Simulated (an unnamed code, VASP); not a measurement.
## One calculation of TePt, two programs

```
CELL_PARAMETERS angstrom
4.22315 0.00000 0.00000
-2.11157 3.65735 0.00000
0.33250 0.00000 5.54165
ATOMIC_POSITIONS crystal
Te 0.33239 0.66478 0.25000
Te 0.66761 0.33522 0.75000
Pt 0.00000 0.00000 0.00000
Pt 0.00000 0.00000 0.50000
```

Change from the starting cell: shear of c along a, cell held, atoms relaxed: +6.0 %.

Alike in both runs: functional PBEsol; k mesh 12 × 12 × 10; occupations gaussian, width 0.1 eV; no spin polarisation.

The unnamed code relaxed the structure, and its values are those at the end. VASP's run is a single point on that final structure, the one shown.

|  | VASP | unnamed code |
| --- | --- | --- |
| version | VASP 6.6.1 | unnamed code |
| potentials or method | VASP PAW PBE potentials, release 64 (Te, Pt), cutoff 520 eV | scalar-relativistic, plane waves, PAW |
| valence electrons in the cell | 32 | 68 |

|  | VASP | unnamed code | unnamed code less VASP |
| --- | --- | --- | --- |
| gap on the k mesh at the Fermi level (eV) | none | none | - |
| pressure (GPa) | 0.1 | 0.2 | +0.13 |

VASP's potentials were made for PBE, not for PBEsol. A gap of «none» marks a metal or a gap that the smearing closes. VASP's potentials hold 32 valence electrons a cell and the unnamed code's 68, so a difference there can come from the potentials and not from the codes. The unnamed code's warnings: stress scf threshold loose.

Neither program's run includes spin-orbit coupling.

Cost of the runs:

- unnamed code: 163 s of wall time on 1 thread of an Arm Neoverse V2, started by `dft run input.yaml --threads 1 --pin off --max-ram 2560MiB --backend cpu --events-out ev --progress --plain --runs-dir out`.

Each time is that of a single run on a host shared with other jobs, which can slow it. The unnamed code's time covers its whole relaxation, of 3 steps. The unnamed code was a development build.
